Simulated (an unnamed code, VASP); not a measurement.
**One calculation of SbPt, two programs**

The input INCAR:

```
ALGO = Normal ; EDIFF = 1E-6
ENCUT = 500 ; GGA = PE
GGA_COMPAT = F ; ISIF = 2
ISMEAR = -4 ; LASPH = T
LCHARG = T ; LELF = T
LREAL = F ; LVHAR = T
LWAVE = F ; NBANDS = 14
NELM = 120 ; PREC = Accurate
SIGMA = 0.1
```

KPOINTS

```
k-points
0
Gamma
  12 12 12
```

The input POSCAR:

```
SbPt
1.0
    0.0000000000      2.7746615681      2.7746615681
    2.7746615681      0.0000000000      2.7746615681
    2.7746615681      2.7746615681      0.0000000000
Pt Sb
1 1
Direct
    0.5000000000      0.5000000000      0.5000000000
    0.0000000000      0.0000000000      0.0000000000
```

Input for the unnamed code:

```yaml
crystal:
  lattice:
    - [0.0, 2.7746615681, 2.7746615681]
    - [2.7746615681, 0.0, 2.7746615681]
    - [2.7746615681, 2.7746615681, 0.0]
  atoms:
    - { symbol: Pt, position: [0.5, 0.5, 0.5] }
    - { symbol: Sb, position: [0.0, 0.0, 0.0] }
basis:
  ecutwfc: 420
  ecutrho_ratio: 4
kpoints:
  mp_grid: { grid: [12, 12, 12] }
hamiltonian:
  xc: pbe
scf:
  occupations: { method: tetrahedron_uncorrected }
  n_extra_bands: 8
output:
  forces: true
  stress: true
```

Alike in both runs: task single point; functional PBE; k mesh 12 × 12 × 12; no spin polarisation.

```csv
,VASP,unnamed code
version,VASP 6.6.1,unnamed code
potentials or method,"VASP PAW PBE potentials, release 64 (Pt, Sb)","scalar-relativistic, plane waves, PAW"
plane-wave cutoff (eV),500,420
occupations,tetrahedron,tetrahedron-uncorrected
valence electrons in the cell,15,33
```

```tsv
	VASP	unnamed code	unnamed code less VASP
gap on the k mesh at the Fermi level (eV)	none	none	-
pressure (GPa)	-0.1	0.3	+0.34
```

A gap of «none» marks a metal or a gap that the smearing closes. VASP's potentials hold 15 valence electrons a cell and the unnamed code's 33, so a difference there can come from the potentials and not from the codes. The unnamed code's warnings: band table not solved further.

Spin-orbit coupling is off throughout.

How long it took:

- unnamed code: 1.7 s of wall time on 2 threads of an Arm Neoverse V2, started by `dft run input.yaml --threads 2 --pin off --max-ram 2662MiB --backend cpu --events-out ev --progress --plain --runs-dir out`.

Each time is that of a single run on a shared host, so it is rough. A run may also have computed things that aren't shown. The unnamed code was a development build. These times show the scale of the cost.
